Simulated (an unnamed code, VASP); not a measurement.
**BaRe: VASP beside the unnamed code**

POSCAR

```
BaRe
1.0
    3.6545066882      0.0000000000      0.0000000000
    0.0000000000      3.6545066882      0.0000000000
    0.0000000000      0.0000000000      3.6545066882
Ba Re
1 1
Direct
    0.0000000000      0.0000000000      0.0000000000
    0.5000000000      0.5000000000      0.5000000000
```

File INCAR.step1:

```
PREC = Accurate ; ENCUT = 610
ISMEAR = 0 ; SIGMA = 0.05
LREAL = False ; LASPH = True
NELM = 120 ; NBANDS = 20
GGA = PE ; ALGO = Normal
EDIFF = 1E-5 ; LWAVE = True
LCHARG = False ; GGA_COMPAT = False
```

File INCAR.step2:

```
PREC = Accurate ; ENCUT = 610
EDIFF = 1E-6 ; ISMEAR = 0
SIGMA = 0.05 ; LREAL = False
LASPH = True ; NELM = 120
ALGO = Normal ; ISIF = 2
LWAVE = False ; LCHARG = True
METAGGA = R2SCAN ; LMIXTAU = True
LELF = True ; LVHAR = True
NBANDS = 20 ; ISTART = 1
GGA_COMPAT = False
```

KPOINTS

```
regular mesh
0
Gamma
  10 10 10
```

Input for the unnamed code:

```yaml
crystal:
  lattice:
    - [3.6545066882, 0.0, 0.0]
    - [0.0, 3.6545066882, 0.0]
    - [0.0, 0.0, 3.6545066882]
  atoms:
    - { symbol: Ba, position: [0.0, 0.0, 0.0] }
    - { symbol: Re, position: [0.5, 0.5, 0.5] }
basis:
  ecutwfc: 500
  ecutrho_ratio: 4
kpoints:
  mp_grid: { grid: [10, 10, 10] }
hamiltonian:
  xc: r2scan
scf:
  occupations: { method: gaussian, width: 0.05 }
output:
  forces: true
  stress: true
  eigenvalues: true
```

Alike in both runs: task single point; functional r2SCAN; k mesh 10 × 10 × 10; occupations gaussian, width 0.05 eV; no spin polarisation.

|  | VASP | unnamed code |
| --- | --- | --- |
| version | VASP 6.6.1 | unnamed code |
| potentials or method | VASP PAW PBE potentials, release 64 (Ba_sv, Re_sv_GW) | scalar-relativistic, plane waves, PAW |
| plane-wave cutoff (eV) | 610 | 500 |
| valence electrons in the cell | 25 | 25 |

```csv
,VASP,unnamed code,unnamed code less VASP
gap on the k mesh at the Fermi level (eV),none,none,-
pressure (GPa),4.2,2.0,-2.17
```

VASP's potentials were made for PBE, not for r2SCAN. A gap of «none» marks a metal or a gap that the smearing closes.

Spin-orbit coupling is off throughout.

Cost of the runs:

|  | VASP | unnamed code |
| --- | --- | --- |
| wall time | not given | 4.2 s |
| run on | 1 core | 2 threads |
| processor | Intel Xeon 6975P-C (Granite Rapids) | Arm Neoverse V1 |
| launch command | `mpirun -np 1 vasp_std > vasp.out` | `dft run input.yaml --threads 2 --pin off --max-ram 2662MiB --backend cpu --events-out ev --progress --plain --runs-dir out` |

Each time is that of a single run on a host shared with other jobs, which can slow it. A run may also have computed things that aren't shown. The unnamed code was a development build.
